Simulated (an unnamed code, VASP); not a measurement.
# One calculation of Ge, two programs

```
CELL_PARAMETERS angstrom
2.83750 -2.83750 0.00000
2.83750 0.00000 -2.83750
10.40399 3.31051 3.31051
ATOMIC_POSITIONS crystal
Ge 0.21532 0.21532 0.54163
Ge 0.82642 0.82642 0.20830
Ge 0.60422 0.60422 0.87497
Ge 0.00700 0.00700 0.79163
Ge 0.61810 0.61810 0.45830
Ge 0.22920 0.22920 0.12497
```

Alike in both runs: task single point; functional r2SCAN; k mesh 10 × 10 × 4; occupations gaussian, width 0.03 eV; no spin polarisation.

|  | VASP | unnamed code |
| --- | --- | --- |
| version | VASP 6.6.1 | unnamed code |
| potentials or method | VASP PAW PBE potentials, release 64 (Ge_d) | scalar-relativistic, plane waves, PAW |
| plane-wave cutoff (eV) | 520 | 500 |
| valence electrons in the cell | 84 | 84 |

The unnamed code gave:

```
gap on the k mesh at the Fermi level (eV)                     : none
pressure (GPa)                                                : -0.3
traceless stress, the component that is largest in VASP (GPa) : 2.55
rms of the force components (eV/Å)                            : 0.420
```

Q: What did VASP give for the same quantities?

A: gap on the k mesh at the Fermi level (eV): none; pressure (GPa): -0.3; traceless stress, the component that is largest in VASP (GPa): 2.54; rms of the force components (eV/Å): 0.421.

VASP's potentials were made for PBE, not for r2SCAN. Atom by atom the forces differ by 0.004 eV/Å (rms over components). A gap of «none» marks a metal or a gap that the smearing closes.

Time and hardware:

|  | VASP | unnamed code |
| --- | --- | --- |
| wall time | not given | 46 s |
| run on | 4 cores (one MPI rank each) | 2 threads |
| processor | virtual AMD Turin | Intel Xeon Platinum 8488C (Sapphire Rapids) |
| launch command | `mpirun -np 4 vasp_std > vasp.out` | `dft run input.yaml --threads 2 --pin off --max-ram 5120MiB --backend cpu --events-out ev --progress --plain --runs-dir out` |

Each time is that of a single run on a shared host, so it is rough. A time includes anything else that the run computed. The unnamed code was a development build. These times show the scale of the cost.
